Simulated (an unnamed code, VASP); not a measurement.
Two plane-wave programs on TiAl3F

File INCAR:

```
SYSTEM = TiAl3F
PREC = Accurate ; ENCUT = 600
EDIFF = 1E-7 ; ISMEAR = 0
SIGMA = 0.1 ; LREAL = .False.
LASPH = .True. ; NELM = 60
ALGO = Normal ; ISIF = 3
LWAVE = .False. ; LCHARG = .False.
GGA = PE ; IBRION = 2
NSW = 100 ; EDIFFG = -0.01
```

The input KPOINTS:

```
Automatic mesh
0
Gamma
  10 10 8
  0 0 0
```

The input POSCAR:

```
TiAl3F
1.0
    2.4284195466     -4.5212283516      0.0000000000
    2.4284195466      4.5212283516      0.0000000000
    0.0000000000      0.0000000000      5.2424436899
Ti Al F
1 3 1
Direct
    0.0000000000      0.0000000000      0.0000000000
    0.2865977181      0.7134022819      0.0000000000
    0.7134022819      0.2865977181      0.0000000000
    0.0000000000      0.0000000000      0.5000000000
    0.5000000000      0.5000000000      0.0000000000
```

Input for the unnamed code:

```yaml
crystal:
  lattice:
    - [2.4284195466, -4.5212283516, 0.0]
    - [2.4284195466, 4.5212283516, 0.0]
    - [0.0, 0.0, 5.2424436899]
  atoms:
    - { symbol: Ti, position: [0.0, 0.0, 0.0] }
    - { symbol: Al, position: [0.2865977181, 0.7134022819, 0.0] }
    - { symbol: Al, position: [0.7134022819, 0.2865977181, 0.0] }
    - { symbol: Al, position: [0.0, 0.0, 0.5] }
    - { symbol: F, position: [0.5, 0.5, 0.0] }
basis:
  ecutwfc: 420
kpoints:
  mp_grid: { grid: [10, 10, 8] }
hamiltonian:
  xc: pbe
scf:
  occupations: { method: gaussian, width: 0.1 }
output:
  forces: true
  stress: true
  eigenvalues: true
  write_density: true
  write_potential: true
  elf: true
  volumetric_format: npy
relax:
  adjacent_minimum: "off"
  f_tol: 0.01
  max_steps: 80
  cell: { stress_tol: 0.05 }
```

Alike in both runs: task relaxation of cell and atoms; functional PBE; k mesh 10 × 10 × 8; occupations gaussian, width 0.1 eV; no spin polarisation.

|  | VASP | unnamed code |
| --- | --- | --- |
| version | VASP 6.6.1 | unnamed code |
| potentials or method | VASP PAW PBE potentials, release 64 (Ti_sv, Al, F) | scalar-relativistic, plane waves, PAW |
| plane-wave cutoff (eV) | 600 | 420 |
| valence electrons in the cell | 28 | 28 |

The unnamed code gave:

- gap on the k mesh at the Fermi level, each at its own relaxed structure (eV): none
- relaxed volume (Å³/atom): 22.97
- relaxed length of the cell vector where the two differ most in proportion (Å): 5.217

What did VASP give for the same quantities?

gap on the k mesh at the Fermi level, each at its own relaxed structure (eV): none; relaxed volume (Å³/atom): 22.91; relaxed length of the cell vector where the two differ most in proportion (Å): 5.211.

A gap of «none» marks a metal or a gap that the smearing closes.

Run times:

- unnamed code: 134 s of wall time on 1 thread of an Intel Xeon Platinum 8259CL (Skylake/Cascade Lake), started by `dft run input.yaml --threads 1 --pin off --max-ram 2560MiB --backend cpu --events-out ev --progress --plain --runs-dir out`.

Each run was timed once on a shared host, so it is rough. The unnamed code's time covers its whole relaxation, of 4 steps. The unnamed code was a development build. These times show the scale of the cost.
